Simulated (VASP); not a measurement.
A run of VASP 6.6.1 is set up as follows.

POSCAR

```
SnS2
1.0
    3.6607574624      0.0000000000      0.0000000000
   -1.8303787312      3.1703089595      0.0000000000
    0.0000000000      0.0000000000      5.9618049176
Sn S
1 2
Direct
    0.0000000000      0.0000000000      0.0000000000
    0.3333333333      0.6666666667      0.2455903383
    0.6666666667      0.3333333333      0.7544096617
```

INCAR.step1

```
ALGO     = Normal         # electronic algorithm
EDIFF    = 1E-8           # SCF threshold, eV
ENCUT    = 500            # plane-wave cutoff, eV
GGA      = PE             # functional
ISMEAR   = 0              # smearing method
LASPH    = T              # aspherical terms in the spheres
LCHARG   = F              # write CHGCAR
LREAL    = F              # projectors in reciprocal space
LWAVE    = T              # write WAVECAR
NELM     = 80             # most SCF steps
PREC     = Accurate       # precision mode
SIGMA    = 0.01           # smearing width, eV
```

Contents of INCAR.step2:

```
ALGO     = Exact          # electronic algorithm
EDIFF    = 1E-8           # SCF threshold, eV
ENCUT    = 500            # plane-wave cutoff, eV
GGA      = PE             # functional
ISMEAR   = 0              # smearing method
ISTART   = 1            
LASPH    = T              # aspherical terms in the spheres
LCHARG   = F              # write CHGCAR
LOPTICS  = T              # frequency-dependent dielectric function
LREAL    = F              # projectors in reciprocal space
LWAVE    = T              # write WAVECAR
NBANDS   = 105            # bands
NELM     = 1              # most SCF steps
PREC     = Accurate       # precision mode
SIGMA    = 0.01           # smearing width, eV
```

The input INCAR.step3:

```
ALGO     = EVGW0          # electronic algorithm
EDIFF    = 1E-8           # SCF threshold, eV
ENCUT    = 500            # plane-wave cutoff, eV
ENCUTGW  = 150.0          # cutoff of the response function
GGA      = PE             # functional
ISMEAR   = 0              # smearing method
ISTART   = 1            
LASPH    = T              # aspherical terms in the spheres
LCHARG   = F              # write CHGCAR
LREAL    = F              # projectors in reciprocal space
LWAVE    = F              # write WAVECAR
NBANDS   = 105            # bands
NBANDSGW = 21           
NELMGW   = 1            
NOMEGA   = 96             # frequency points
OMEGAMAX = 30           
PREC     = Accurate       # precision mode
PRECFOCK = Fast         
SIGMA    = 0.01           # smearing width, eV
```

File KPOINTS:

```
k-points
0
Gamma
  6 6 2
```

Potentials or basis: VASP PAW PBE potentials, release 64 (Sn_d_GW, S_GW).

The run is started by

```sh
$ cat potpaw_PBE.64/Sn_d_GW/POTCAR potpaw_PBE.64/S_GW/POTCAR > POTCAR
$ cp INCAR.step1 INCAR
$ mpirun -np 1 vasp_std > vasp.out
$ cp INCAR.step2 INCAR
$ mpirun -np 1 vasp_std > vasp.out
$ cp INCAR.step3 INCAR
$ mpirun -np 1 vasp_std > vasp.out
```

Q: Estimate the quasiparticle gap.

A: 2.39 eV.

Q: Predict the least direct quasiparticle gap.

A: 2.79 eV.

Q: What does it give for the band gap of the starting levels on the mesh?

A: 1.52 eV.

Q: What does it give for the least direct gap of the starting levels on the mesh?

A: 1.94 eV.

Caveat: the k points lie up to 0.53 Å⁻¹ apart; bands, screening cutoff and mesh are small and nothing is extrapolated, so the quasiparticle values aren't converged; spin-orbit coupling is left out, which moves the levels of the heavy elements.

Timing: the VASP run behind this (3 atoms in its input) took 27 min of wall time on one MPI rank of Intel Xeon 8259CL. The host was shared with other jobs.
